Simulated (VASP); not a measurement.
# V3Os (Fm-3m) in VASP: notebook

Runs on V3Os. Level: LDA. Tasks: single point.

All numbers are computed with VASP 6.6.1; they aren't measurements. Logs are shortened: lines on timing, memory, paths and dates and some standing lists are left out, and cuts for length are marked.

**1. The cell of the first run**

It takes space group Fm-3m (No. 225, cubic). The conventional cell has a = 5.971 Å, b = 5.971 Å, c = 5.971 Å, α = 90.00°, β = 90.00°, γ = 90.00°. V (site symmetry -43m) has 10 V at 2.59 to 2.99 Å and 4 Os at 2.59 Å within 3.4 Å. V (site symmetry m-3m) has 8 V at 2.59 Å and 6 Os at 2.99 Å within 3.4 Å. Within 3.4 Å of Os (site symmetry m-3m) lie 14 V at 2.59 to 2.99 Å.

**2. Single point, LDA, collinear spin, ferromagnetic start**

INCAR

```
PREC = Accurate ; ENCUT = 600
EDIFF = 1E-6 ; ISMEAR = 1
SIGMA = 0.02 ; LREAL = F
LASPH = T ; NELM = 200
ALGO = Normal ; ISIF = 2
LWAVE = F ; LCHARG = F
ISPIN = 2 ; MAGMOM = 1.03 1.03 1.59 0.19
LORBIT = 11 ; NUPDOWN = 4.3
LMAXMIX = 4 ; GGA = CA
NBANDS = 36 ; GGA_COMPAT = F
```

KPOINTS

```
regular mesh
0
Gamma
  4 4 4
```

POSCAR

```
V3Os
1.0
    0.0000000000      2.9856140000      2.9856140000
    2.9856140000      0.0000000000      2.9856140000
    2.9856140000      2.9856140000      0.0000000000
V Os
3 1
Direct
    0.2500000000      0.2500000000      0.2500000000
    0.7500000000      0.7500000000      0.7500000000
    0.5000000000      0.5000000000      0.5000000000
    0.0000000000      0.0000000000      0.0000000000
```

Potentials or basis: VASP PAW LDA potentials, release 64 (V_sv, Os).

Command:

```bash
$ cat potpaw_LDA.64/V_sv/POTCAR potpaw_LDA.64/Os/POTCAR > POTCAR
$ mpirun -np 1 vasp_std > vasp.out
```

OUTCAR:

```text
PREC = Accurate
   ENCUT = 600
   EDIFF = 1E-6
   ISMEAR = 1
   LREAL = F
   LASPH = T
   NELM = 200
   ISIF = 2
   ISPIN = 2
   LORBIT = 11
   NUPDOWN = 4.3
   GGA = CA

 ion  position               nearest neighbor table
   1  0.250  0.250  0.250-   4 2.59   4 2.59   4 2.59   3 2.59   4 2.59   3 2.59   3 2.59   3 2.59

   2  0.750  0.750  0.750-   3 2.59   3 2.59   3 2.59   3 2.59   4 2.59   4 2.59   4 2.59   4 2.59

   3  0.500  0.500  0.500-   1 2.59   1 2.59   1 2.59   1 2.59   2 2.59   2 2.59   2 2.59   2 2.59
                             4 2.99   4 2.99   4 2.99   4 2.99   4 2.99   4 2.99
   4  0.000  0.000  0.000-   2 2.59   2 2.59   2 2.59   1 2.59   2 2.59   1 2.59   1 2.59   1 2.59
                             3 2.99   3 2.99   3 2.99   3 2.99   3 2.99   3 2.99

  LATTYP: Found a face centered cubic cell.
 ALAT       =     5.9712280000

  Lattice vectors:

 A1 = (   0.0000000000,   2.9856140000,   2.9856140000)
 A2 = (   2.9856140000,   0.0000000000,   2.9856140000)
 A3 = (   2.9856140000,   2.9856140000,   0.0000000000)

Analysis of symmetry for initial positions (statically):
=====================================================================
 Subroutine PRICEL returns:
 Original cell was already a primitive cell.

 Routine SETGRP: Setting up the symmetry group for a
 face centered cubic supercell.

 Subroutine GETGRP returns: Found 48 space group operations
 (whereof 48 operations were pure point group operations)
 out of a pool of 48 trial point group operations.

The static configuration has the point symmetry O_h .

Analysis of symmetry for dynamics (positions and initial velocities):
=====================================================================
 Subroutine PRICEL returns:
 Original cell was already a primitive cell.

 Routine SETGRP: Setting up the symmetry group for a
 face centered cubic supercell.

 Subroutine GETGRP returns: Found 48 space group operations
 (whereof 48 operations were pure point group operations)
 out of a pool of 48 trial point group operations.

The dynamic configuration has the point symmetry O_h .

Analysis of structural, dynamic, and magnetic symmetry:
=====================================================================
 Subroutine PRICEL returns:
 Original cell was already a primitive cell.

 Routine SETGRP: Setting up the symmetry group for a
 face centered cubic supercell.

 Subroutine GETGRP returns: Found 48 space group operations
 (whereof 48 operations were pure point group operations)
 out of a pool of 48 trial point group operations.

The overall configuration has the point symmetry O_h .

 Subroutine INISYM returns: Found 48 space group operations
 (whereof 48 operations are pure point group operations),
 and found     1 'primitive' translations

----------------------------------------------------------------------------------------

                                     Primitive cell

  volume of cell :      53.2269

  direct lattice vectors                    reciprocal lattice vectors
     0.000000000  2.985614000  2.985614000    -0.167469740  0.167469740  0.167469740
     2.985614000  0.000000000  2.985614000     0.167469740 -0.167469740  0.167469740
     2.985614000  2.985614000  0.000000000     0.167469740  0.167469740 -0.167469740

  length of vectors
     4.222295811  4.222295811  4.222295811     0.290066098  0.290066098  0.290066098

  position of ions in fractional coordinates (direct lattice)
     0.250000000  0.250000000  0.250000000
     0.750000000  0.750000000  0.750000000
     0.500000000  0.500000000  0.500000000
     0.000000000  0.000000000  0.000000000

  ion indices of the primitive-cell ions
   primitive index   ion index
                 1           1
                 2           2
                 3           3
                 4           4

----------------------------------------------------------------------------------------

 KPOINTS: regular mesh

Automatic generation of k-mesh.
 Grid dimensions read from file:
 generate k-points for:    4    4    4

 Generating k-lattice:

  Cartesian coordinates                     Fractional coordinates (reciprocal lattice)
    -0.041867435  0.041867435  0.041867435     0.250000000  0.000000000  0.000000000
     0.041867435 -0.041867435  0.041867435     0.000000000  0.250000000  0.000000000
     0.041867435  0.041867435 -0.041867435     0.000000000  0.000000000  0.250000000

  Length of vectors
     0.072516525  0.072516525  0.072516525

  Shift w.r.t. Gamma in fractional coordinates (k-lattice)
     0.000000000  0.000000000  0.000000000

 Subroutine IBZKPT returns following result:
 ===========================================

 Found      8 irreducible k-points:

 Following reciprocal coordinates:
            Coordinates               Weight
  0.000000  0.000000  0.000000      1.000000
  0.250000  0.000000  0.000000      8.000000
  0.500000  0.000000  0.000000      4.000000
  0.250000  0.250000  0.000000      6.000000
  0.500000  0.250000  0.000000     24.000000
 -0.250000  0.250000  0.000000     12.000000
  0.500000  0.500000  0.000000      3.000000
 -0.250000  0.500000  0.250000      6.000000
   k-points           NKPTS =      8   k-points in BZ     NKDIM =      8   number of bands    NBANDS=     36
   number of dos      NEDOS =    301   number of ions     NIONS =      4
   total plane-waves  NPLWV =  46656
   dimension x,y,z NGX =    36 NGY =   36 NGZ =   36
   dimension x,y,z NGXF=    72 NGYF=   72 NGZF=   72
   ions per type =               3   1
   NGX,Y,Z   is equivalent  to a cutoff of  14.17, 14.17, 14.17 a.u.
   NGXF,Y,Z  is equivalent  to a cutoff of  28.35, 28.35, 28.35 a.u.
 SYSTEM =  unknown system
   PREC   = accura    normal or accurate (medium, high low for compatibility)
   ISTART =      0    job   : 0-new  1-cont  2-samecut
   ICHARG =      2    charge: 1-file 2-atom 10-const
   ISPIN  =      2    spin polarized calculation?
   LNONCOLLINEAR =      F non collinear calculations
   LSORBIT =      F    spin-orbit coupling
   LASPH  =      T    aspherical Exc in radial PAW
   ENCUT  =  600.0 eV  44.10 Ry    6.64 a.u.   8.43  8.43  8.43*2*pi/ulx,y,z
   NELM   =    200;   NELMIN=  2; NELMDL= -5     # of ELM steps
   EDIFF  = 0.1E-05   stopping-criterion for ELM
   LREAL  =      F    real-space projection
[... 7 lines left out ...]
   TEBEG  =    0.0;   TEEND  =   0.0 temperature during run
   PSTRESS=    0.0 pullay stress
   NELECT =      47.0000    total number of electrons
   NUPDOWN=       4.3000    fix difference up-down
   EMIN   =  10.00;   EMAX   =-10.00  energy-range for DOS
   EFERMI =   0.00;   METHOD = LEGACY
   ISMEAR =     1;   SIGMA  =   0.02  broadening in eV -4-tet -1-fermi 0-gaus
   EFERMI_NEDOS =   21; number of points for ismear=-14 and -15
   IALGO  =     38    algorithm
   IMIX   =      4    mixing-type and parameters
     AMIX     =   0.40;   BMIX     =  1.00
     AMIX_MAG =   1.60;   BMIX_MAG =  1.00
  volume/ion in A,a.u.               =      13.31        89.80
  Fermi-wavevector in a.u.,A,eV,Ry     =   1.570593  2.967991 33.562361  2.466764
  Thomas-Fermi vector in A             =   2.672304
   LORBIT       =     11    0 simple, 1 ext, 2 COOP (PROOUT), +10 PAW based schemes
   GGA     = CA    functional components
   LHFCALC =     F    Hartree Fock is set to
   AEXX    =    0.0000 exact exchange contribution
   IVDW    =     0    specifies the selected vdW correction
   LEPSILON=     F    determine dielectric tensor
   LRPA    =     F    only Hartree local field effects (RPA)
 spin polarized calculation
 Methfessel and Paxton  Order N= 1 SIGMA  =   0.02
  energy-cutoff  :      600.00
  volume of cell :       53.23
 maximum number of plane-waves:      1807
 NGX is ok and might be reduce to    36

 number of electron      46.9999986 magnetization       4.2999908

 Free energy of the ion-electron system (eV)
  ---------------------------------------------------
  ext. energy  EPLUGINS =         0.00000000
  ---------------------------------------------------
  free energy    TOTEN  =       -41.78642659 eV

  energy without entropy =      -41.78504976  energy(sigma->0) =      -41.78596765

 E-fermi :   9.4691     XC(G=0): -13.5822

 val. band max:       10.8979478909   @ k =   0.5000   0.5000   0.0000
 cond. band min:       9.4742301944   @ k =   0.5000   0.2500   0.0000
 fundamental gap:     -1.4237176965
 Fermi energy:        10.9046737122

 spin component 1

 k-point     1 :       0.0000    0.0000    0.0000
  band No.  band energies     occupation
      1     -53.8104      1.00000
      2     -53.5523      1.00000
      3     -53.5209      1.00000
      4     -28.1769      1.00000
      5     -28.1769      1.00000
      6     -28.1769      1.00000
[... 27 lines left out ...]
     34      19.2616      0.00000
     35      19.2616      0.00000
[... 234 lines left out ...]
      4     -28.3488      1.00000
      5     -28.2068      1.00000
      6     -28.2068      1.00000
[... 27 lines left out ...]
     34      12.8511      0.00000
     35      12.8511      0.00000
 Fermi energy:         9.4690775723

 spin component 2

 k-point     1 :       0.0000    0.0000    0.0000
  band No.  band energies     occupation
      1     -52.8017      1.00000
      2     -52.6976      1.00000
      3     -52.4043      1.00000
      4     -27.1234      1.00000
      5     -27.1234      1.00000
      6     -27.1234      1.00000
[... 27 lines left out ...]
     34      19.9564      0.00000
     35      19.9564      0.00000
[... 234 lines left out ...]
      4     -27.3549      1.00000
      5     -27.1856      1.00000
      6     -27.1856      1.00000
[... 27 lines left out ...]
     34      13.5518      0.00000
     35      13.5518      0.00000
 [bands above 35 left out]

------------------------ aborting loop because EDIFF is reached ----------------------------------------

  FORCE on cell =-STRESS in cart. coord.  units (eV):
  Direction    XX          YY          ZZ          XY          YZ          ZX
  --------------------------------------------------------------------------------------
  -------------------------------------------------------------------------------------
  Total       -0.2021936     -0.2021936     -0.2021936     -0.0000000      0.0000000      0.0000000
  in kB       -6.0862113     -6.0862113     -6.0862113     -0.0000000      0.0000000      0.0000000
  external PRESSURE =      -6.0862113 kB  Pullay stress =       0.0000000 kB

 VOLUME and BASIS-vectors are now :
 -----------------------------------------------------------------------------
  energy-cutoff  :      600.00
  volume of cell :       53.23
      direct lattice vectors                 reciprocal lattice vectors
     0.000000000  2.985614000  2.985614000    -0.167469740  0.167469740  0.167469740
     2.985614000  0.000000000  2.985614000     0.167469740 -0.167469740  0.167469740
     2.985614000  2.985614000  0.000000000     0.167469740  0.167469740 -0.167469740

 POSITION                                       TOTAL-FORCE (eV/Angst)
 -----------------------------------------------------------------------------------
      1.49281      1.49281      1.49281        -0.000000     -0.000000      0.000000
      4.47842      4.47842      4.47842         0.000000      0.000000      0.000000
      2.98561      2.98561      2.98561        -0.000000     -0.000000     -0.000000
      0.00000      0.00000      0.00000        -0.000000     -0.000000     -0.000000
 -----------------------------------------------------------------------------------
    total drift:                                0.000000      0.000000      0.000000

  FREE ENERGIE OF THE ION-ELECTRON SYSTEM (eV)
  ---------------------------------------------------
  free  energy   TOTEN  =       -41.7864265899 eV

  energy  without entropy=      -41.7850497599  energy(sigma->0) =      -41.78596765

 total charge

# of ion       s       p       d       tot
------------------------------------------
    1        2.339   6.257   3.131  11.727
    2        2.339   6.257   3.131  11.727
    3        2.320   6.231   3.130  11.680
    4        0.735   0.686   6.235   7.656
--------------------------------------------------
tot          7.733  19.431  15.627  42.790

 magnetization (x)

# of ion       s       p       d       tot
------------------------------------------
    1        0.009   0.060   0.912   0.981
    2        0.009   0.060   0.912   0.981
    3        0.024   0.071   1.392   1.487
    4       -0.005   0.095   0.193   0.283
--------------------------------------------------
tot          0.038   0.286   3.408   3.732
```

Wall time 46 s (1 thread of Intel Xeon (Emerald Rapids), shared host); peak memory 0.2 GiB.

What came out:

- Free energy: -41.7864 eV
- Pressure: -0.6 GPa
- Net moment: 4.30 μB per cell
- Site moments: V +0.98, +1.49 (each value once); Os +0.28 μB
- Valence electrons inside the program's atomic spheres: V 11.73, 11.68 (each value once); Os 7.66

Caveat: the k points lie up to 0.46 Å⁻¹ apart; spin-orbit coupling is left out, which moves the levels of the heavy elements; the total moment is fixed, so each spin has its own Fermi level and the state may be an excited one.

**3. Single point, LDA, collinear spin, zero start**

INCAR

```
SYSTEM = V3Os
PREC = Accurate
ENCUT = 600
EDIFF = 1E-6
ISMEAR = 1
SIGMA = 0.02
LREAL = .FALSE.
LASPH = .TRUE.
NELM = 200
ALGO = Normal
ISIF = 2
LWAVE = .FALSE.
LCHARG = .FALSE.
ISPIN = 2
MAGMOM = 0 0 0 0
LORBIT = 11
NUPDOWN = 0.0
LMAXMIX = 4
NBANDS = 36
GGA_COMPAT = .FALSE.
```

KPOINTS

```
regular mesh
0
G
  4 4 4
  0 0 0
```

POSCAR is that of step 2.

Potentials or basis: VASP PAW LDA potentials, release 64 (V_sv, Os).

Command:

```bash
$ cat potpaw_LDA.64/V_sv/POTCAR potpaw_LDA.64/Os/POTCAR > POTCAR
$ mpirun -np 1 vasp_std > vasp.out
```

It used 44 s of CPU time on 1 thread of Intel Xeon 8481C, on a shared host.

It converged, with:

- Free energy: -43.8396 eV
- Pressure: -10.3 GPa
- Net moment: 0.00 μB per cell
- Valence electrons inside the program's atomic spheres: V 11.70, 11.69 (each value once); Os 7.62

Caveat: the k points lie up to 0.46 Å⁻¹ apart; spin-orbit coupling is left out, which moves the levels of the heavy elements; the total moment is fixed, so each spin has its own Fermi level.
